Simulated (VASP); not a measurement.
Here is a VASP 6.6.1 calculation.

The input POSCAR:

```
TbSi2Ag2
1.0
   -0.0316440000      4.0780260000      0.0233450000
    4.0790960000     -0.0316440000      0.0784240000
    1.9219200000      1.9928860000     -5.1394510000
Tb Si Ag
1 2 2
Direct
    0.0070060000      0.9988420000      0.9811220000
    0.3793170000      0.4093760000      0.2063710000
    0.7591930000      0.2532480000      0.5041650000
    0.5762340000      0.6037870000      0.8105670000
    0.2285580000      0.7617570000      0.4801230000
```

Contents of INCAR.step1:

```
SYSTEM = TbSi2Ag2
ALGO = Normal ; EDIFF = 1E-6
ENCUT = 520 ; GGA = PE
ISIF = 2 ; ISMEAR = -1
ISPIN = 2 ; ISYM = 0
LASPH = .TRUE. ; LCHARG = .TRUE.
LMAXMIX = 6 ; LREAL = .FALSE.
LWAVE = .FALSE. ; MAGMOM = 6 0 0 0 0
NBANDS = 36 ; NELM = 150
PREC = Accurate ; SIGMA = 0.1
```

The input KPOINTS.step1:

```
Automatic mesh
0
Gamma
  5 5 4
  0 0.5 0
```

Contents of INCAR.step2:

```
SYSTEM = TbSi2Ag2
ALGO = Normal ; EDIFF = 1E-6
ENCUT = 520 ; GGA = PE
ICHARG = 11 ; ISIF = 2
ISMEAR = -5 ; ISPIN = 2
ISYM = 0 ; LASPH = .TRUE.
LCHARG = .FALSE. ; LMAXMIX = 6
LORBIT = 11 ; LREAL = .FALSE.
LWAVE = .FALSE. ; MAGMOM = 6 0 0 0 0
NBANDS = 36 ; NEDOS = 1001
NELM = 150 ; PREC = Accurate
SIGMA = 0.1
```

File KPOINTS.step2:

```
k-points
0
G
  8 8 6
  0 0 0
```

Potentials or basis: VASP PAW PBE potentials, release 64 (Tb, Si, Ag).

Command:

```bash
$ cat potpaw_PBE.64/Tb/POTCAR potpaw_PBE.64/Si/POTCAR potpaw_PBE.64/Ag/POTCAR > POTCAR
$ cp INCAR.step1 INCAR
$ cp KPOINTS.step1 KPOINTS
$ mpirun -np 1 vasp_std > vasp.out
$ cp INCAR.step2 INCAR
$ cp KPOINTS.step2 KPOINTS
$ mpirun -np 1 vasp_std > vasp.out
```

Question: Estimate the site moments.

Answer: Tb +5.76; Si -0.01, -0.00; Ag +0.01, -0.00 μB.

Question: Estimate the net moment.

Answer: 5.86 μB per cell.

Caveat: the magnetic or orbital state may not be the lowest. The state reached can hang on the start; a lower one may exist.

The VASP run behind this (5 atoms in its input) needed 21 min on one MPI rank of AMD EPYC 9R45 (Zen 5). The host was shared, so the time is rough.
